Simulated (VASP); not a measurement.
Input of a VASP 6.6.1 run:

Contents of INCAR:

```
SYSTEM = NbN
PREC = Accurate
ENCUT = 520
EDIFF = 1E-6
ISMEAR = 1
SIGMA = 0.1
LREAL = .FALSE.
LASPH = .TRUE.
NELM = 120
ALGO = Normal
ISIF = 2
LWAVE = .FALSE.
LCHARG = .FALSE.
LDIPOL = .TRUE.
IDIPOL = 3
DIPOL = 0.5 0.5 0.323
GGA = PE
NBANDS = 46
GGA_COMPAT = .FALSE.
NELMDL = -8
```

The input KPOINTS:

```
regular mesh
0
G
  12 12 1
  0 0 0
```

File POSCAR:

```
NbN
1.0
    3.1264326106      0.0000000000      0.0000000000
    0.0000000000      3.1264326106      0.0000000000
    0.0000000000      0.0000000000     28.8122508292
Nb N
4 4
Direct
    0.0000000000      0.0000000000      0.2082447510
    0.5000000000      0.5000000000      0.2867566862
    1.0000000000      1.0000000000      0.3576957865
    0.5000000000      0.5000000000      0.4437268572
    0.5000000000      0.5000000000      0.2082447510
    0.0000000000      1.0000000000      0.2797308545
    0.5000000000      0.5000000000      0.3658013693
    0.0000000000      1.0000000000      0.4347472854
```

Potentials or basis: VASP PAW PBE potentials, release 64 (Nb_sv, N).

Run with:

```sh
$ cat potpaw_PBE.64/Nb_sv/POTCAR potpaw_PBE.64/N/POTCAR > POTCAR
$ mpirun -np 1 vasp_std > vasp.out
```

Predict the largest force.

2.512 eV/Å.

Estimate the band gap on the k mesh.

zero (bands 36 and 37 overlap by 1.70 eV).

Forces in eV/Å, atoms in the order of the input:
```
Nb   0.000  0.000  1.329
Nb   0.000  0.000 -0.646
Nb   0.000  0.000  0.790
Nb   0.000  0.000 -2.512
N    0.000  0.000 -1.024
N    0.000  0.000 -0.173
N    0.000  0.000  0.775
N    0.000  0.000  1.461
```

Cost: the PBE single point behind this (8 atoms in its input) took 20 min (wall time) on one MPI rank of virtual AMD Turin. The host was shared with other jobs.
